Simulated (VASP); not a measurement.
Wanted: the native input for a VASP 6.6.1 run.

- Task: electric field gradients
- Functional: PBE
- Potentials or basis: VASP PAW PBE potentials, release 64 (N)
- Cutoff: 520 eV
- k mesh: 20 × 20 × 20
- Occupations: fermi-dirac, width 0.05 eV
- Spin: no spin polarisation
- Dipole correction: no
- Further INCAR settings: ALGO = Normal; EDIFF = 1e-08; NBANDS = 8

The structure of N lies in POSCAR:

```
N
1.0
    0.0000000000      1.5473632513      1.5473632513
    1.5473632513      0.0000000000      1.5473632513
    1.5473632513      1.5473632513      0.0000000000
N
1
Direct
    0.0000000000      0.0000000000      0.0000000000
```

This cell differs from its parent crystal: volume scaled by 0.975.

The input as run:

INCAR

```
SYSTEM = N
  PREC = Accurate
  ENCUT = 520
  EDIFF = 1E-8
  ISMEAR = -1
  SIGMA = 0.05
  LREAL = .FALSE.
  LASPH = .TRUE.
  NELM = 60
  ALGO = Normal
  ISIF = 2
  LWAVE = .FALSE.
  LCHARG = .FALSE.
  GGA = PE
  LEFG = .TRUE.
  NBANDS = 8
```

KPOINTS

```
Automatic mesh
0
G
  20 20 20
  0 0 0
```

Potentials or basis: VASP PAW PBE potentials, release 64 (N).

Command:

```sh
$ cat potpaw_PBE.64/N/POTCAR > POTCAR
$ mpirun -np 1 vasp_std > vasp.out
```

It gave:

- Pressure: 4.5 GPa

Caveat: without QUAD_EFG the Cq values of the log hold for a quadrupole moment of 1 mb, not for the nuclei.

Run time: 5.1 s on 1 thread of Intel(R) Xeon(R) Platinum 8488C (Sapphire Rapids), on a shared host, peak memory 0.11 GiB.
